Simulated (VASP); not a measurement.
Hf6MgO16 (a cell with a defect), 23 atoms in the cell. The cell holds a defect, 23 atoms: a = 7.192 Å, b = 7.352 Å, c = 7.330 Å, α = 58.66°, β = 60.82°, γ = 60.52°. 

| Item | Value |
| --- | --- |
| Program | VASP 6.6.1 |
| Task | single point |
| Functional | PBE |
| Potentials or basis | VASP PAW PBE potentials, release 64 (Hf_pv, Mg, O) |
| Cutoff | 520 eV |
| k mesh | 1 × 1 × 1, shifted |
| Occupations | fermi-dirac, width 0.01 eV |
| Spin | no spin polarisation |
| Dipole correction | no |
| Charge | -4 |
| Further INCAR settings | ALGO = Normal; EDIFF = 1e-06; NBANDS = 96; NELECT = 162.0 |

Potentials or basis: VASP PAW PBE potentials, release 64 (Hf_pv, Mg, O).

The run is started by

```bash
$ cat potpaw_PBE.64/Hf_pv/POTCAR potpaw_PBE.64/Mg/POTCAR potpaw_PBE.64/O/POTCAR > POTCAR
$ mpirun -np 1 vasp_std > vasp.out
```

Hardware: 1 thread of Intel(R) Xeon(R) 6975P-C (Granite Rapids) (shared host).

Question: How long does it take, and how much memory?

Answer: Run time: 3 min on 1 thread of Intel(R) Xeon(R) 6975P-C (Granite Rapids) (shared host), peak memory 0.45 GiB. Counts: scf iterations 27, k points 4.
